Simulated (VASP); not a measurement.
# CaF2 (Fm-3m) in VASP: a series of runs

The runs below take CaF2 through single point, with PBEsol, LDA.

Everything below comes from runs of VASP 6.6.1. Logs are shortened: lines on timing, memory, paths and dates and some standing lists are left out, and cuts for length are marked.

## (1) The cell of the first run

Symmetry: Fm-3m, No. 225, cubic system. The conventional cell has a = 5.350 Å, b = 5.350 Å, c = 5.350 Å, α = 90.00°, β = 90.00°, γ = 90.00°. Within 3.1 Å of Ca (site symmetry m-3m) lie 8 F at 2.32 Å. Within 3.1 Å of F (site symmetry -43m) lie 4 Ca at 2.32 Å and 6 F at 2.68 Å.

## (2) Single point, PBEsol (12.76 Å³/atom)

Input file INCAR:

```
SYSTEM = CaF2
ALGO = Normal
EDIFF = 1E-6
ENCUT = 600
GGA = PS
GGA_COMPAT = .FALSE.
ISIF = 2
ISMEAR = -1
LASPH = .TRUE.
LCHARG = .FALSE.
LREAL = .FALSE.
LWAVE = .FALSE.
NBANDS = 19
NELM = 120
PREC = Accurate
SIGMA = 0.05
```

Input file KPOINTS:

```
k-points
0
G
  8 8 8
  0 0 0
```

Input file POSCAR:

```
CaF2
1.0
    0.0000000000      2.6752496629      2.6752496629
    2.6752496629      0.0000000000      2.6752496629
    2.6752496629      2.6752496629      0.0000000000
Ca F
1 2
Direct
    0.0000000000      0.0000000000      0.0000000000
    0.7500000000      0.7500000000      0.7500000000
    0.2500000000      0.2500000000      0.2500000000
```

Potentials or basis: VASP PAW PBE potentials, release 64 (Ca_sv, F).

Launch:

```sh
$ cat potpaw_PBE.64/Ca_sv/POTCAR potpaw_PBE.64/F/POTCAR > POTCAR
$ mpirun -np 1 vasp_std > vasp.out
```

OUTCAR:

```text
SYSTEM = CaF2
   EDIFF = 1E-6
   ENCUT = 600
   GGA = PS
   ISIF = 2
   ISMEAR = -1
   LASPH = .TRUE.
   LREAL = .FALSE.
   NELM = 120
   PREC = Accurate

 ion  position               nearest neighbor table
   1  0.000  0.000  0.000-   2 2.32   2 2.32   2 2.32   2 2.32   3 2.32   3 2.32   3 2.32   3 2.32

   2  0.750  0.750  0.750-   1 2.32   1 2.32   1 2.32   1 2.32
   3  0.250  0.250  0.250-   1 2.32   1 2.32   1 2.32   1 2.32

  LATTYP: Found a face centered cubic cell.
 ALAT       =     5.3504993258

  Lattice vectors:

 A1 = (   0.0000000000,   2.6752496629,   2.6752496629)
 A2 = (   2.6752496629,   0.0000000000,   2.6752496629)
 A3 = (   2.6752496629,   2.6752496629,   0.0000000000)

Analysis of symmetry for initial positions (statically):
=====================================================================
 Subroutine PRICEL returns:
 Original cell was already a primitive cell.

 Routine SETGRP: Setting up the symmetry group for a
 face centered cubic supercell.

 Subroutine GETGRP returns: Found 48 space group operations
 (whereof 48 operations were pure point group operations)
 out of a pool of 48 trial point group operations.

The static configuration has the point symmetry O_h .

Analysis of symmetry for dynamics (positions and initial velocities):
=====================================================================
 Subroutine PRICEL returns:
 Original cell was already a primitive cell.

 Routine SETGRP: Setting up the symmetry group for a
 face centered cubic supercell.

 Subroutine GETGRP returns: Found 48 space group operations
 (whereof 48 operations were pure point group operations)
 out of a pool of 48 trial point group operations.

The dynamic configuration has the point symmetry O_h .

 Subroutine INISYM returns: Found 48 space group operations
 (whereof 48 operations are pure point group operations),
 and found     1 'primitive' translations

----------------------------------------------------------------------------------------

                                     Primitive cell

  volume of cell :      38.2933

  direct lattice vectors                    reciprocal lattice vectors
     0.000000000  2.675249663  2.675249663    -0.186898444  0.186898444  0.186898444
     2.675249663  0.000000000  2.675249663     0.186898444 -0.186898444  0.186898444
     2.675249663  2.675249663  0.000000000     0.186898444  0.186898444 -0.186898444

  length of vectors
     3.783374356  3.783374356  3.783374356     0.323717601  0.323717601  0.323717601

  position of ions in fractional coordinates (direct lattice)
     0.000000000  0.000000000  0.000000000
     0.750000000  0.750000000  0.750000000
     0.250000000  0.250000000  0.250000000

  ion indices of the primitive-cell ions
   primitive index   ion index
                 1           1
                 2           2
                 3           3

----------------------------------------------------------------------------------------

 KPOINTS: k-points

Automatic generation of k-mesh.
 Grid dimensions read from file:
 generate k-points for:    8    8    8

 Generating k-lattice:

  Cartesian coordinates                     Fractional coordinates (reciprocal lattice)
    -0.023362306  0.023362306  0.023362306     0.125000000  0.000000000  0.000000000
     0.023362306 -0.023362306  0.023362306     0.000000000  0.125000000  0.000000000
     0.023362306  0.023362306 -0.023362306     0.000000000  0.000000000  0.125000000

  Length of vectors
     0.040464700  0.040464700  0.040464700

  Shift w.r.t. Gamma in fractional coordinates (k-lattice)
     0.000000000  0.000000000  0.000000000

 Subroutine IBZKPT returns following result:
 ===========================================

 Found     29 irreducible k-points:

 Following reciprocal coordinates:
            Coordinates               Weight
  0.000000  0.000000  0.000000      1.000000
  0.125000  0.000000  0.000000      8.000000
  0.250000  0.000000  0.000000      8.000000
  0.375000  0.000000  0.000000      8.000000
  0.500000  0.000000  0.000000      4.000000
  0.125000  0.125000  0.000000      6.000000
[... 16 lines left out ...]
  0.500000  0.250000  0.125000     48.000000
 -0.375000  0.250000  0.125000     24.000000
 [... further k-points ...]
   k-points           NKPTS =     29   k-points in BZ     NKDIM =     29   number of bands    NBANDS=     19
   number of dos      NEDOS =    301   number of ions     NIONS =      3
   total plane-waves  NPLWV =  27000
   dimension x,y,z NGX =    30 NGY =   30 NGZ =   30
   dimension x,y,z NGXF=    60 NGYF=   60 NGZF=   60
   ions per type =               1   2
   NGX,Y,Z   is equivalent  to a cutoff of  13.18, 13.18, 13.18 a.u.
   NGXF,Y,Z  is equivalent  to a cutoff of  26.36, 26.36, 26.36 a.u.
 SYSTEM =  CaF2
   PREC   = accura    normal or accurate (medium, high low for compatibility)
   ISTART =      0    job   : 0-new  1-cont  2-samecut
   ICHARG =      2    charge: 1-file 2-atom 10-const
   ISPIN  =      1    spin polarized calculation?
   LNONCOLLINEAR =      F non collinear calculations
   LSORBIT =      F    spin-orbit coupling
   LASPH  =      T    aspherical Exc in radial PAW
   ENCUT  =  600.0 eV  44.10 Ry    6.64 a.u.   7.56  7.56  7.56*2*pi/ulx,y,z
   NELM   =    120;   NELMIN=  2; NELMDL= -5     # of ELM steps
   EDIFF  = 0.1E-05   stopping-criterion for ELM
   LREAL  =      F    real-space projection
   EDIFFG = 0.1E-04   stopping-criterion for IOM
   NSW    =      0    number of steps for IOM
   IBRION =     -1    ionic relax: 0-MD 1-quasi-New 2-CG
   NFREE  =      0    steps in history (QN), initial steepest desc. (CG)
   ISIF   =      2    stress and relaxation
   ISYM   =      2    0-nonsym 1-usesym 2-fastsym
   POTIM  = 0.5000    time-step for ionic-motion
   TEBEG  =    0.0;   TEEND  =   0.0 temperature during run
   PSTRESS=    0.0 pullay stress
   NELECT =      24.0000    total number of electrons
   NUPDOWN=      -1.0000    fix difference up-down
   EMIN   =  10.00;   EMAX   =-10.00  energy-range for DOS
   EFERMI =   0.00;   METHOD = LEGACY
   ISMEAR =    -1;   SIGMA  =   0.05  broadening in eV -4-tet -1-fermi 0-gaus
   EFERMI_NEDOS =   21; number of points for ismear=-14 and -15
   IALGO  =     38    algorithm
   IMIX   =      4    mixing-type and parameters
     AMIX     =   0.40;   BMIX     =  1.00
     AMIX_MAG =   1.60;   BMIX_MAG =  1.00
  volume/ion in A,a.u.               =      12.76        86.14
  Fermi-wavevector in a.u.,A,eV,Ry     =   1.400998  2.647503 26.705462  1.962796
  Thomas-Fermi vector in A             =   2.523903
   LORBIT       =      0    0 simple, 1 ext, 2 COOP (PROOUT), +10 PAW based schemes
   GGA     = PS    functional components
   LHFCALC =     F    Hartree Fock is set to
   AEXX    =    0.0000 exact exchange contribution
   IVDW    =     0    specifies the selected vdW correction
   LEPSILON=     F    determine dielectric tensor
   LRPA    =     F    only Hartree local field effects (RPA)
 non-spin polarized calculation
  energy-cutoff  :      600.00
  volume of cell :       38.29
 maximum number of plane-waves:      1303
   NGX = 15   NGY = 15   NGZ = 15

 number of electron      23.9999990 magnetization

 Free energy of the ion-electron system (eV)
  ---------------------------------------------------
  ext. energy  EPLUGINS =         0.00000000
  ---------------------------------------------------
  free energy    TOTEN  =       -17.88076571 eV

  energy without entropy =      -17.88076571  energy(sigma->0) =      -17.88076571

 E-fermi :   0.3867     XC(G=0): -10.2214

 val. band max:       -0.7452638000   @ k =   0.5000   0.5000   0.0000
 cond. band min:       6.7104175698   @ k =   0.0000   0.0000   0.0000
 fundamental gap:      7.4556813698
 Fermi energy:         0.3867240184

 k-point     1 :       0.0000    0.0000    0.0000
  band No.  band energies     occupation
      1     -36.2661      2.00000
      2     -20.7245      2.00000
      3     -19.8358      2.00000
      4     -17.2893      2.00000
      5     -17.2893      2.00000
      6     -17.2893      2.00000
[... 11 lines left out ...]
     18      10.9750      0.00000
     19      16.5202      0.00000

 k-point     2 :       0.1250    0.0000    0.0000
  band No.  band energies     occupation
      1     -36.2589      2.00000
      2     -20.7717      2.00000
      3     -19.8832      2.00000
      4     -17.2978      2.00000
      5     -17.2978      2.00000
      6     -17.2114      2.00000
[... 11 lines left out ...]
     18      10.9264      0.00000
     19      15.8124      0.00000

 k-point     3 :       0.2500    0.0000    0.0000
  band No.  band energies     occupation
      1     -36.2415      2.00000
      2     -20.8527      2.00000
      3     -20.0348      2.00000
      4     -17.3180      2.00000
      5     -17.3180      2.00000
      6     -17.0129      2.00000
[... 11 lines left out ...]
     18      10.8104      0.00000
     19      14.5574      0.00000

 k-point     4 :       0.3750    0.0000    0.0000
  band No.  band energies     occupation
      1     -36.2239      2.00000
      2     -20.8863      2.00000
      3     -20.2351      2.00000
      4     -17.3380      2.00000
      5     -17.3380      2.00000
      6     -16.8054      2.00000
[... 11 lines left out ...]
     18      10.6960      0.00000
     19      13.7092      0.00000

 k-point     5 :       0.5000    0.0000    0.0000
  band No.  band energies     occupation
      1     -36.2166      2.00000
      2     -20.8809      2.00000
      3     -20.3367      2.00000
      4     -17.3463      2.00000
      5     -17.3463      2.00000
      6     -16.7178      2.00000
[... 11 lines left out ...]
     18      10.6495      0.00000
     19      13.5615      0.00000

 k-point     6 :       0.1250    0.1250    0.0000
  band No.  band energies     occupation
      1     -36.2565      2.00000
      2     -20.7912      2.00000
      3     -19.8914      2.00000
      4     -17.3104      2.00000
      5     -17.3104      2.00000
      6     -17.1693      2.00000
[... 11 lines left out ...]
     18      10.8931      0.00000
     19      16.1997      0.00000

 k-point     7 :       0.2500    0.1250    0.0000
  band No.  band energies     occupation
      1     -36.2425      2.00000
      2     -20.8641      2.00000
      3     -20.0010      2.00000
      4     -17.3336      2.00000
      5     -17.3069      2.00000
      6     -17.0272      2.00000
[... 11 lines left out ...]
     18      10.8391      0.00000
     19      15.2654      0.00000

 k-point     8 :       0.3750    0.1250    0.0000
  band No.  band energies     occupation
      1     -36.2250      2.00000
      2     -20.8965      2.00000
      3     -20.2089      2.00000
      4     -17.3537      2.00000
      5     -17.2776      2.00000
      6     -16.8630      2.00000
[... 256 lines left out ...]
 k-point    20 :      -0.3750    0.3750    0.0000
  band No.  band energies     occupation
      1     -36.2017      2.00000
      2     -20.9056      2.00000
      3     -20.4937      2.00000
      4     -17.4042      2.00000
      5     -17.1693      2.00000
      6     -16.7048      2.00000
[... 11 lines left out ...]
     18      13.6883      0.00000
     19      14.4280      0.00000

 k-point    21 :       0.5000    0.5000    0.0000
  band No.  band energies     occupation
      1     -36.2003      2.00000
      2     -21.1167      2.00000
      3     -20.1985      2.00000
      4     -17.4320      2.00000
      5     -17.4320      2.00000
      6     -16.5040      2.00000
[... 11 lines left out ...]
     18      13.0180      0.00000
     19      14.5717      0.00000

 k-point    22 :       0.3750    0.2500    0.1250
  band No.  band energies     occupation
      1     -36.2284      2.00000
      2     -20.9089      2.00000
      3     -20.1430      2.00000
      4     -17.3481      2.00000
      5     -17.2744      2.00000
      6     -16.9133      2.00000
[... 11 lines left out ...]
     18      10.9174      0.00000
     19      15.1172      0.00000

 k-point    23 :       0.5000    0.2500    0.1250
  band No.  band energies     occupation
      1     -36.2143      2.00000
      2     -20.8765      2.00000
      3     -20.3791      2.00000
      4     -17.3708      2.00000
      5     -17.1684      2.00000
      6     -16.8421      2.00000
[... 11 lines left out ...]
     18      11.5420      0.00000
     19      14.5071      0.00000

 k-point    24 :      -0.3750    0.2500    0.1250
  band No.  band energies     occupation
      1     -36.2084      2.00000
      2     -20.8027      2.00000
      3     -20.5397      2.00000
      4     -17.3808      2.00000
      5     -17.1136      2.00000
      6     -16.8189      2.00000
[... 11 lines left out ...]
     18      12.0855      0.00000
     19      14.0582      0.00000

 [... further k-points ...]

------------------------ aborting loop because EDIFF is reached ----------------------------------------

  FORCE on cell =-STRESS in cart. coord.  units (eV):
  Direction    XX          YY          ZZ          XY          YZ          ZX
  --------------------------------------------------------------------------------------
  -------------------------------------------------------------------------------------
  Total        0.9770646      0.9770646      0.9770646      0.0000000     -0.0000000     -0.0000000
  in kB       40.8800042     40.8800042     40.8800042      0.0000000     -0.0000000     -0.0000000
  external PRESSURE =      40.8800042 kB  Pullay stress =       0.0000000 kB

 VOLUME and BASIS-vectors are now :
 -----------------------------------------------------------------------------
  energy-cutoff  :      600.00
  volume of cell :       38.29
      direct lattice vectors                 reciprocal lattice vectors
     0.000000000  2.675249663  2.675249663    -0.186898444  0.186898444  0.186898444
     2.675249663  0.000000000  2.675249663     0.186898444 -0.186898444  0.186898444
     2.675249663  2.675249663  0.000000000     0.186898444  0.186898444 -0.186898444

 POSITION                                       TOTAL-FORCE (eV/Angst)
 -----------------------------------------------------------------------------------
      0.00000      0.00000      0.00000        -0.000000      0.000000      0.000000
      4.01287      4.01287      4.01287         0.000000     -0.000000      0.000000
      1.33762      1.33762      1.33762        -0.000000      0.000000     -0.000000
 -----------------------------------------------------------------------------------
    total drift:                                0.000000     -0.000000      0.000000

  FREE ENERGIE OF THE ION-ELECTRON SYSTEM (eV)
  ---------------------------------------------------
  free  energy   TOTEN  =       -17.8807657086 eV

  energy  without entropy=      -17.8807657086  energy(sigma->0) =      -17.88076571
```

It took 42 s on 1 thread of Intel Xeon 8259CL, shared host; peak memory 0.18 GiB.

What came out:

```yaml
Free_energy: -17.8808 eV
Pressure: 4.1 GPa
Band_gap_on_the_k_mesh: 7.46 eV (least direct gap 7.72 eV)
```

Caveat: the cell stands under pressure; the PAW data sets were made with another functional, which shifts forces and pressure a little. A k mesh can miss the band edges.

(Part 1 of 3 ends here.)
